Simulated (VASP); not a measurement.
Write the native input for VASP 6.6.1 that does the following.

| Property | Result |
| --- | --- |
| Task | single point |
| Functional | PBEsol |
| Potentials or basis | VASP PAW PBE potentials, release 64 (Al, Cl) |
| Cutoff | 400 eV |
| k mesh | 3 × 3 × 1 |
| Occupations | gaussian, width 0.1 eV |
| Spin | no spin polarisation |
| Dipole correction | no |
| Further INCAR settings | ALGO = Normal; EDIFF = 1e-06; NBANDS = 38; NELMDL = -8 |

The structure of Al6Cl lies in POSCAR:

```
Al6Cl
1.0
    5.7275650000      0.0000000000      0.0000000000
    2.8637820000      4.9602170000      0.0000000000
    0.0000000000      0.0000000000     16.6765370000
Al Cl
12 2
Direct
    0.1666666208      0.1666667003      0.0599644878
    0.6666667081      0.1666667003      0.0599644878
    0.1666668458      0.6666665995      0.0599644878
    0.6666667585      0.6666665995      0.0599644878
   -0.1720393762      0.3363373014      0.2057284435
    0.3296638710      0.3357939784      0.2017156200
   -0.1809572512      0.8446880449      0.1962096207
    0.3182892284      0.8320831528      0.2027509668
    0.0529228389     -0.0533252880      0.3901434692
    0.5464584181     -0.0039189818      0.3371097369
    0.0102432890      0.5267952995      0.3344046189
    0.5034273941      0.5019121139      0.3408416268
   -0.0145767361      0.3359893327      0.4562408251
    0.2658638453     -0.2912618541      0.4994181946
```

These files were run (other wordings do the same):

INCAR

```
SYSTEM = Al6Cl
  PREC = Accurate
  ENCUT = 400
  EDIFF = 1E-6
  ISMEAR = 0
  SIGMA = 0.1
  LREAL = .False.
  LASPH = .True.
  NELM = 120
  ALGO = Normal
  ISIF = 2
  LWAVE = .False.
  LCHARG = .False.
  GGA = PS
  NBANDS = 38
  GGA_COMPAT = .False.
  NELMDL = -8
```

KPOINTS

```
regular mesh
0
Gamma
  3 3 1
  0 0 0
```

Potentials or basis: VASP PAW PBE potentials, release 64 (Al, Cl).

Launch:

```sh
$ cat potpaw_PBE.64/Al/POTCAR potpaw_PBE.64/Cl/POTCAR > POTCAR
$ mpirun -np 1 vasp_std > vasp.out
```

Results of the run:

| Quantity | Value |
| --- | --- |
| Largest force | 0.338 eV/Å |
| Band gap on the k mesh | zero (bands 25 and 26 overlap by 0.34 eV) |

Caveat: the k points lie up to 0.42 Å⁻¹ apart; there is no dipole correction, which matters where the two faces differ; the PAW data sets were made with another functional, which shifts forces and pressure a little.

Run time: 4 min on 1 thread of Intel Xeon 8481C, on a shared host, peak memory 0.42 GiB.
